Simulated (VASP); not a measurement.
# Dy (Fd-3m) in VASP: further runs, part 2 of 2

VASP 6.6.1.

## (3) Electric field gradients, PBE, collinear spin, ferromagnetic start

Input file INCAR:

```
SYSTEM = Dy
PREC = Accurate
ENCUT = 520
EDIFF = 1E-8
ISMEAR = -1
SIGMA = 0.05
LREAL = .FALSE.
LASPH = .TRUE.
NELM = 150
ALGO = Normal
ISIF = 2
LWAVE = .FALSE.
LCHARG = .FALSE.
ISPIN = 2
MAGMOM = 5 5
LORBIT = 11
LMAXMIX = 6
GGA = PE
LEFG = .TRUE.
NBANDS = 31
```

Input file KPOINTS:

```
regular mesh
0
G
  9 9 9
  0 0 0
```

Input file POSCAR:

```
Dy
1.0
    0.0000000000      3.2195088072      3.2195088072
    3.2195088072      0.0000000000      3.2195088072
    3.2195088072      3.2195088072      0.0000000000
Dy
2
Direct
    0.0000000000      0.0000000000      0.0000000000
    0.2500000000      0.2500000000      0.2500000000
```

Potentials or basis: VASP PAW PBE potentials, release 64 (Dy).

Run with:

```console
$ cat potpaw_PBE.64/Dy/POTCAR > POTCAR
$ mpirun -np 1 vasp_std > vasp.out
```

OUTCAR:

```text
SYSTEM = Dy
   PREC = Accurate
   ENCUT = 520
   EDIFF = 1E-8
   ISMEAR = -1
   LREAL = .FALSE.
   LASPH = .TRUE.
   NELM = 150
   ISIF = 2
   ISPIN = 2
   LORBIT = 11
   GGA = PE

 ion  position               nearest neighbor table
   1  0.000  0.000  0.000-   2 2.79   2 2.79   2 2.79   2 2.79
   2  0.250  0.250  0.250-   1 2.79   1 2.79   1 2.79   1 2.79

  LATTYP: Found a face centered cubic cell.
 ALAT       =     6.4390176144

  Lattice vectors:

 A1 = (   0.0000000000,   3.2195088072,   3.2195088072)
 A2 = (   3.2195088072,   0.0000000000,   3.2195088072)
 A3 = (   3.2195088072,   3.2195088072,   0.0000000000)

Analysis of symmetry for initial positions (statically):
=====================================================================
 Subroutine PRICEL returns:
 Original cell was already a primitive cell.

 Routine SETGRP: Setting up the symmetry group for a
 face centered cubic supercell.

 Subroutine GETGRP returns: Found 48 space group operations
 (whereof 24 operations were pure point group operations)
 out of a pool of 48 trial point group operations.

The static configuration has the point symmetry T_d .
 The point group associated with its full space group is O_h .

Analysis of symmetry for dynamics (positions and initial velocities):
=====================================================================
 Subroutine PRICEL returns:
 Original cell was already a primitive cell.
[... 1825 lines left out ...]
  --------------------------------------------------------------------------------------
  -------------------------------------------------------------------------------------
  Total        0.0642988      0.0642988      0.0642988      0.0000000      0.0000000     -0.0000000
  in kB        1.5435293      1.5435293      1.5435293      0.0000000      0.0000000     -0.0000000
  external PRESSURE =       1.5435293 kB  Pullay stress =       0.0000000 kB

 VOLUME and BASIS-vectors are now :
 -----------------------------------------------------------------------------
  energy-cutoff  :      520.00
  volume of cell :       66.74
      direct lattice vectors                 reciprocal lattice vectors
     0.000000000  3.219508807  3.219508807    -0.155303194  0.155303194  0.155303194
     3.219508807  0.000000000  3.219508807     0.155303194 -0.155303194  0.155303194
     3.219508807  3.219508807  0.000000000     0.155303194  0.155303194 -0.155303194

 POSITION                                       TOTAL-FORCE (eV/Angst)
 -----------------------------------------------------------------------------------
      0.00000      0.00000      0.00000         0.000000      0.000000      0.000000
      1.60975      1.60975      1.60975        -0.000000     -0.000000     -0.000000
 -----------------------------------------------------------------------------------
    total drift:                                0.000000      0.000000      0.000000

  FREE ENERGIE OF THE ION-ELECTRON SYSTEM (eV)
  ---------------------------------------------------
  free  energy   TOTEN  =       -12.6467268009 eV

  energy  without entropy=      -12.5858786415  energy(sigma->0) =      -12.61630272

 Electric field gradients (V/A^2)
---------------------------------------------------------------------
 ion       V_xx      V_yy      V_zz      V_xy      V_xz      V_yz
---------------------------------------------------------------------
   1      -0.000    -0.000     0.000     0.002     0.002     0.002
   2       0.000    -0.000    -0.000     0.002     0.002     0.002
---------------------------------------------------------------------

 Electric field gradients after diagonalization (V/A^2)
 (convention: |V_zz| > |V_xx| > |V_yy|)
----------------------------------------------------------------------
 ion       V_xx      V_yy      V_zz     asymmetry (V_yy - V_xx)/ V_zz
----------------------------------------------------------------------
   1      -0.002    -0.002     0.005       0.000
   2      -0.002    -0.002     0.005       0.000
----------------------------------------------------------------------

           NMR quadrupolar parameters

 Cq : quadrupolar parameter    Cq=e*Q*V_zz/h
 eta: asymmetry parameters     (V_yy - V_xx)/ V_zz
 Q  : nuclear electric quadrupole moment in mb (millibarn)
----------------------------------------------------------------------
 ion       Cq(MHz)       eta       Q (mb)
----------------------------------------------------------------------
   1       0.000       0.000       1.000
   2       0.000       0.000       1.000
----------------------------------------------------------------------

 total charge

# of ion       s       p       d       f       tot
--------------------------------------------------
    1        2.127   5.771   0.754   9.412  18.064
    2        2.127   5.771   0.754   9.412  18.064
--------------------------------------------------
tot          4.253  11.542   1.508  18.825  36.128

 magnetization (x)

# of ion       s       p       d       f       tot
--------------------------------------------------
    1        0.025  -0.057   0.048   4.377   4.393
    2        0.025  -0.057   0.048   4.377   4.393
--------------------------------------------------
tot          0.050  -0.114   0.095   8.755   8.786
```

OSZICAR:

```text
N       E                     dE             d eps       ncg     rms          rms(c)
DAV:   1     0.267509027679E+03    0.26751E+03   -0.13556E+04  6217   0.708E+03
DAV:   2     0.463904878576E+02   -0.22112E+03   -0.20203E+03  6358   0.498E+02
DAV:   3    -0.162906934179E+01   -0.48020E+02   -0.44937E+02  6864   0.170E+02
[... 21 lines left out ...]
DAV:  25    -0.126467263079E+02   -0.68733E-06   -0.17985E-06  8458   0.271E-02    0.193E-02
DAV:  26    -0.126467266860E+02   -0.37811E-06   -0.54421E-07  8337   0.140E-02    0.152E-02
DAV:  27    -0.126467265169E+02    0.16914E-06   -0.24345E-07  4678   0.164E-02    0.677E-03
DAV:  28    -0.126467267784E+02   -0.26154E-06   -0.88493E-08  6155   0.101E-02    0.354E-03
DAV:  29    -0.126467268106E+02   -0.32113E-07   -0.74902E-08  5951   0.582E-03    0.364E-03
DAV:  30    -0.126467268009E+02    0.96343E-08   -0.62657E-09  3890   0.914E-04
   1 F= -.12646727E+02 E0= -.12616303E+02  d E =-.608482E-01  mag=     9.0529
```

stdout:

```text
POSCAR found type information on POSCAR Dy
 POSCAR found :  1 types and       2 ions
 scaLAPACK will be used
 LDA part: xc-table for (Slater+PW92), standard interpolation
 POSCAR, INCAR and KPOINTS ok, starting setup
 FFT: planning ... GRIDC
 FFT: planning ... GRID_SOFT
 FFT: planning ... GRID
 WAVECAR not read
 entering main loop
ion   1

ion   2
```

Wall time 4.2 min (1 thread of Intel Xeon 6975P-C (Granite Rapids), shared host); peak memory 0.32 GiB.

Results:

```yaml
Free_energy: -12.6467 eV
Pressure: 0.2 GPa
Net_moment: 9.05 μB per cell
Site_moments: Dy +4.39 μB
Valence_electrons_inside_the_program's_atomic_spheres: Dy 18.06
```

Caveat: the magnetic or orbital state may not be the lowest; without QUAD_EFG the Cq values of the log hold for a quadrupole moment of 1 mb, not for the nuclei. The state reached can hang on the start; a lower one may exist.
